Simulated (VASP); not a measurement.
Set up this calculation in VASP 6.6.1, as the native input.

```
Task                   : electric field gradients
Functional             : PBE
Potentials or basis    : VASP PAW PBE potentials, release 64 (Mg, S)
Cutoff                 : 520 eV
k mesh                 : 12 × 12 × 7
Occupations            : fermi-dirac, width 0.05 eV
Spin                   : no spin polarisation
Dipole correction      : no
Further INCAR settings : ALGO = Normal; EDIFF = 1e-08; NBANDS = 16
```

The structure of MgS (wurtzite type) lies in POSCAR:

```
MgS
1.0
    4.0543051470      0.0000000000      0.0000000000
   -2.0271525735      3.5111312520      0.0000000000
    0.0000000000      0.0000000000      6.4920221308
Mg S
2 2
Direct
    0.3333333333      0.6666666667     -0.0024209933
    0.6666666667      0.3333333333      0.4975790067
    0.3333333333      0.6666666667      0.3784209933
    0.6666666667      0.3333333333      0.8784209933
```

The input as run:

INCAR

```
ALGO     = Normal         # electronic algorithm
EDIFF    = 1E-8           # SCF threshold, eV
ENCUT    = 520            # plane-wave cutoff, eV
GGA      = PE             # functional
ISIF     = 2              # what is computed and relaxed
ISMEAR   = -1             # smearing method
LASPH    = True           # aspherical terms in the spheres
LCHARG   = False          # write CHGCAR
LEFG     = True         
LREAL    = False          # projectors in reciprocal space
LWAVE    = False          # write WAVECAR
NBANDS   = 16             # bands
NELM     = 100            # most SCF steps
PREC     = Accurate       # precision mode
SIGMA    = 0.05           # smearing width, eV
```

KPOINTS

```
k-points
0
Gamma
  12 12 7
```

Potentials or basis: VASP PAW PBE potentials, release 64 (Mg, S).

Command:

```console
$ cat potpaw_PBE.64/Mg/POTCAR potpaw_PBE.64/S/POTCAR > POTCAR
$ mpirun -np 1 vasp_std > vasp.out
```

Results of the run:

```yaml
Pressure: -0.2 GPa
Band_gap_on_the_k_mesh: 3.37 eV
Largest_electric_field_gradient_by_atom: Mg +1.3; S -1.6 V/Å²
```

Caveat: without QUAD_EFG the Cq values of the log hold for a quadrupole moment of 1 mb, not for the nuclei.

Run time: 54 s on 1 thread of Intel(R) Xeon(R) 6975P-C (Granite Rapids) (shared host), peak memory 0.25 GiB.
